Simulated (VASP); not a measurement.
Input of a VASP 6.6.1 run:

File INCAR:

```
SYSTEM = TaTeSe
PREC = Accurate
ENCUT = 400
EDIFF = 1E-6
ISMEAR = 0
SIGMA = 0.1
LREAL = .FALSE.
LASPH = .TRUE.
NELM = 120
ALGO = Normal
ISIF = 2
LWAVE = .FALSE.
LCHARG = .TRUE.
LDIPOL = .TRUE.
IDIPOL = 3
DIPOL = 0.5 0.5 0.500
GGA = PE
IVDW = 12
LELF = .TRUE.
LVHAR = .TRUE.
LVACPOTAV = .TRUE.
NBANDS = 18
GGA_COMPAT = .FALSE.
NELMDL = -8
```

KPOINTS

```
regular mesh
0
G
  15 15 1
  0 0 0
```

Contents of POSCAR:

```
TaTeSe
1.0
    3.5020000000      0.0000000000      0.0000000000
   -1.7510000000      3.0328209641      0.0000000000
    0.0000000000      0.0000000000     32.0000000000
Ta Se Te
1 1 1
Direct
    0.0000000000      0.0000000000      0.5030812071
    0.3333333333      0.6666666667      0.5521685840
    0.6666666667      0.3333333333      0.4446685840
```

Potentials or basis: VASP PAW PBE potentials, release 64 (Ta_pv, Se, Te).

Run with:

```bash
$ cat potpaw_PBE.64/Ta_pv/POTCAR potpaw_PBE.64/Se/POTCAR potpaw_PBE.64/Te/POTCAR > POTCAR
$ mpirun -np 1 vasp_std > vasp.out
```

Task: Estimate the band gap on the k mesh.

Result: Zero (an odd number of electrons rules out a gap without spin polarisation).

Task: Estimate the dispersion energy per atom.

Result: -0.353 eV.

Task: Predict the largest force.

Result: 0.726 eV/Å.

Forces on the atoms (eV/Å):
```
Ta   0.000  0.000  0.013
Se   0.000  0.000  0.713
Te   0.000  0.000 -0.726
```

Caveat: spin-orbit coupling is left out, which moves the levels of the heavy elements; an odd number of electrons without spin polarisation forces a metal; a magnetic or distorted state may lie lower.

The PBE+D3(BJ) single point behind this (3 atoms in its input) took 5.5 min of wall time on one MPI rank of Intel Xeon 8481C. The host was shared with other jobs, which can slow a run.
